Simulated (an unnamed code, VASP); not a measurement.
## One calculation of Be, two programs

File INCAR:

```
ALGO = Normal
EDIFF = 1E-6
ENCUT = 520
GGA = PS
GGA_COMPAT = False
ISIF = 2
ISMEAR = -1
ISPIN = 2
ISYM = 0
LASPH = True
LCHARG = False
LORBIT = 11
LREAL = False
LWAVE = False
MAGMOM = 0.01
NBANDS = 11
NELM = 200
PREC = Accurate
SIGMA = 0.01
```

The input KPOINTS:

```
k-points
0
Gamma
  1 1 1
```

Contents of POSCAR:

```
Be
1.0
   14.0000000000      0.0000000000      0.0000000000
    0.0000000000     14.4000000000      0.0000000000
    0.0000000000      0.0000000000     14.8000000000
Be
1
Direct
    0.5000000000      0.5000000000      0.5000000000
```

Input for the unnamed code:

```yaml
crystal:
  lattice:
    - [14.0, 0.0, 0.0]
    - [0.0, 14.4, 0.0]
    - [0.0, 0.0, 14.8]
  atoms:
    - { symbol: Be, position: [0.5, 0.5, 0.5], spin: 0.01 }
  symmetry: { detect: false, time_reversal: true }
hamiltonian:
  xc: pbesol
  pseudopotentials:
    kind: paw
    paw:
      Be: "pseudopotentials/Be.paw"
basis:
  ecutwfc: 420
  fft_grid_basis: typed
kpoints:
  mp_grid: { grid: [1, 1, 1], shift: [0, 0, 0] }
magnetization:
  spin_polarized: true
scf:
  occupations: { method: fermi_dirac, width: 0.01 }
```

Alike in both runs: task single point; functional PBEsol; k mesh 1 × 1 × 1; occupations fermi-dirac, width 0.01 eV; collinear spin.

|  | VASP | unnamed code |
| --- | --- | --- |
| version | VASP 6.6.1 | unnamed code |
| potentials or method | VASP PAW PBE potentials, release 64 (Be) | plane waves (420 eV) with PAW, scalar-relativistic |
| plane-wave cutoff (eV) | 520 | 420 |
| valence electrons in the cell | 2 | 2 |

|  | VASP | unnamed code | unnamed code less VASP |
| --- | --- | --- | --- |
| gap on the k mesh at the Fermi level (eV) | 3.57 | 3.57 | +0.002 |
| net moment per atom (μB) | 0.00 | 0.00 | 0.000 |

VASP's potentials were made for PBE, not for PBEsol, and the unnamed code warns of the same on its side. The unnamed code's warnings: seeded moment not kept.
